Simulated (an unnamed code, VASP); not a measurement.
C: VASP beside the unnamed code

```
CELL_PARAMETERS angstrom
2.46400 0.00000 0.00000
-1.23200 2.13389 0.00000
0.00000 0.00000 6.71100
ATOMIC_POSITIONS crystal
C 0.00000 0.00000 0.25000
C 0.00000 0.00000 0.75000
C 0.33333 0.66667 0.25000
C 0.66667 0.33333 0.75000
```

Alike in both runs: task relaxation of cell and atoms; functional PBE; k mesh 8 × 8 × 3; occupations fermi-dirac, width 0.05 eV; no spin polarisation.

|  | VASP | unnamed code |
| --- | --- | --- |
| version | VASP 6.6.1 | unnamed code |
| potentials or method | VASP PAW PBE potentials, release 64 (C), cutoff 600 eV | plane waves (420 eV) with PAW, scalar-relativistic |
| valence electrons in the cell | 16 | 16 |

VASP gave:

- relaxed volume (Å³/atom): 10.36
- relaxed cell length with the largest relative difference (Å): 7.862

Question: What did the unnamed code give for the same quantities?

Answer: Relaxed volume (Å³/atom): 11.23; relaxed cell length with the largest relative difference (Å): 8.527.

One of these differences is far larger than is usual between the two programs; its cause wasn't traced.

Noted on VASP's run: the volume moved by over 15 %.
